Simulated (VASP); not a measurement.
Runs of VASP 6.6.1 on H. The structure is that of space group P6_3/mmc (No. 194), or close to it. The cells are those of the table. 

```csv
cell,gap on the mesh (eV),pressure (GPa),moment (μB)
"a = 5.832, b = 5.832, c = 4.423 Å, angles 90.0, 90.0, 120.0°, 2 atoms",6.83,0.0,2.00
"a = 5.832, b = 5.832, c = 4.352 Å, angles 90.0, 90.0, 120.0°, 2 atoms",(a),0.0,2.00
"a = 5.965, b = 5.965, c = 4.138 Å, angles 90.0, 90.0, 120.0°, 2 atoms",6.79,0.0,2.00
"a = 5.832, b = 5.832, c = 4.138 Å, angles 90.0, 90.0, 120.0°, 2 atoms",6.77,0.0,2.00
"a = 5.699, b = 5.699, c = 4.352 Å, angles 90.0, 90.0, 120.0°, 2 atoms",6.81,0.0,2.00
"a = 5.832, b = 5.832, c = 4.209 Å, angles 90.0, 90.0, 120.0°, 2 atoms",6.79,0.0,2.00
"a = 5.832, b = 5.832, c = 4.281 Å, angles 90.0, 90.0, 120.0°, 2 atoms",(b),0.0,2.00
"a = 5.566, b = 5.566, c = 4.495 Å, angles 90.0, 90.0, 120.0°, 2 atoms",6.84,0.0,2.00
```

Alike in all rows: task single point; level PBE; potentials or basis VASP PAW PBE potentials, release 64 (H); spin collinear; k mesh 6 × 6 × 6; cutoff (eV) 520; smearing gaussian 0.05 eV.

Question: Fill in the values left out.

Answer: (a) 6.82; (b) 6.80.

Caveats: the nearest neighbours stand farther apart than a usual bond.

A k mesh can miss the band edges.

Cost: 8 timed runs behind this (PBE single point; inputs of 2 atoms) needed 64 to 99 s of wall time each (median 87 s), on one MPI rank of AMD EPYC 9755. Launch command: `mpirun -np 1 vasp_std > vasp.out`. The hosts were shared, so the times are rough.
